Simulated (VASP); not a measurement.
Input of a VASP 6.6.1 run:

The input INCAR:

```
ALGO = Normal ; DIPOL = 0.5 0.5 0.300
EDIFF = 1E-7 ; EDIFFG = -0.005
ENCUT = 500 ; GGA_COMPAT = F
IBRION = 2 ; IDIPOL = 3
ISIF = 3 ; ISMEAR = -1
LASPH = T ; LATTICE_CONSTRAINTS = .TRUE. .TRUE. .FALSE.
LCHARG = F ; LDIPOL = T
LREAL = F ; LWAVE = F
NELM = 120 ; NELMDL = -8
NELMIN = 4 ; NSW = 80
PREC = Accurate ; SIGMA = 0.02
```

File KPOINTS:

```
k-points
0
Gamma
  12 12 1
```

POSCAR

```
FeIBr
1.0
    3.7472243409      0.0000000000      0.0000000000
   -1.8736121704      3.2451914729      0.0000000000
    0.0000000000      0.0000000000     30.0400842064
Fe Br I
1 1 1
Direct
    0.0000000000      0.0000000000      0.2997092159
    0.3333333333      0.6666666667      0.3443474493
    0.6666666667      0.3333333333      0.2547424131
```

Potentials or basis: VASP PAW LDA potentials, release 64 (Fe, Br, I).

Command:

```sh
$ cat potpaw_LDA.64/Fe/POTCAR potpaw_LDA.64/Br/POTCAR potpaw_LDA.64/I/POTCAR > POTCAR
$ mpirun -np 1 vasp_std > vasp.out
```

**Question.** What does it give for the band gap on the k mesh?

**Answer.** 0.66 eV (least direct gap 0.72 eV).

**Question.** Predict the relaxed cell.

**Answer.** a = 3.636 Å, b = 3.636 Å, c = 30.040 Å, α = 90.00°, β = 90.00°, γ = 120.00°.

**Question.** What does it give for the space group after relaxing (to 0.1 Å)?

**Answer.** P3m1 (No. 156).

The path:
| step | energy change (eV) | largest force (eV/Å) | pressure (GPa) | volume (Å³) |
| --- | --- | --- | --- | --- |
| 1 | 0.0000 | 0.8828 | -1.14 | 365.30 |
| 2 | -0.1001 | 0.3174 | 0.59 | 332.39 |
| 3 | -0.1234 | 0.1199 | -0.02 | 341.63 |
| 4 | -0.1233 | 0.1071 | 0.01 | 341.17 |
| 5 | -0.1244 | 0.0706 | 0.02 | 341.89 |
| 6 | -0.1253 | 0.0304 | 0.03 | 343.18 |
| 7 | -0.1253 | 0.0371 | 0.03 | 343.38 |
| 8 | -0.1253 | 0.0247 | -0.04 | 344.66 |
| 9 | -0.1254 | 0.0122 | -0.01 | 344.02 |
| 10 | -0.1254 | 0.0128 | 0.00 | 343.99 |
| 11 | -0.1254 | 0.0131 | 0.00 | 343.98 |
| 12 | -0.1254 | 0.0037 | 0.00 | 343.89 |

Caveat: the relaxation moved the vacuum too, so the length across it says nothing of the material; spin-orbit coupling is left out, which moves the levels of the heavy elements; the run has no spin polarisation. Spin polarisation is off, so any magnetic state and its effect on volume and gap are missing.

Run time: the LDA cell relaxation behind this (3 atoms in its input) took 15 min of wall time on one MPI rank of AMD EPYC 7R13 (Zen 3). The host was shared with other jobs, which can slow a run.
